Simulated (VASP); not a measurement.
Crystal: MgSe.

```
CELL_PARAMETERS angstrom
0.00000 2.57894 2.84011
2.57894 0.00000 2.84011
2.57894 2.57894 0.00000
ATOMIC_POSITIONS crystal
Mg 0.00000 0.00000 0.00000
Se 0.50000 0.50000 0.50000
```

This cell differs from its parent crystal: epitaxial xy strain -5.8%.

Base run:

- Program: VASP 6.6.1
- Functional: PBE
- Potentials or basis: VASP PAW PBE potentials, release 64 (Mg, Se)
- Cutoff: 600 eV
- k mesh: 8 × 8 × 8
- Occupations: fermi-dirac, width 0.02 eV
- Spin: no spin polarisation

Its results: band gap on the k mesh 1.59 eV (least direct gap 2.86 eV); pressure 8.9 GPa.

The run is repeated on the same cell with these changes: k mesh from 8 × 8 × 8 to 4 × 4 × 4; occupations from fermi-dirac, width 0.02 eV to gaussian, width 0.01 eV. What comes out?

Band gap on the k mesh 1.56 eV (least direct gap 2.85 eV); pressure 9.4 GPa.

Caveats: some runs use coarse meshes; the stress differs along the axes, from 1 to 13 GPa (at least some runs).

A k mesh can miss the band edges.

Of two timed runs behind this (PBE single point; inputs of 2 atoms), the shorter took 14 s of wall time and the longer 40 s, on one MPI rank of Intel Xeon 8259CL. Launch command: `mpirun -np 1 vasp_std > vasp.out`. The hosts were shared with other jobs, which can slow a run.
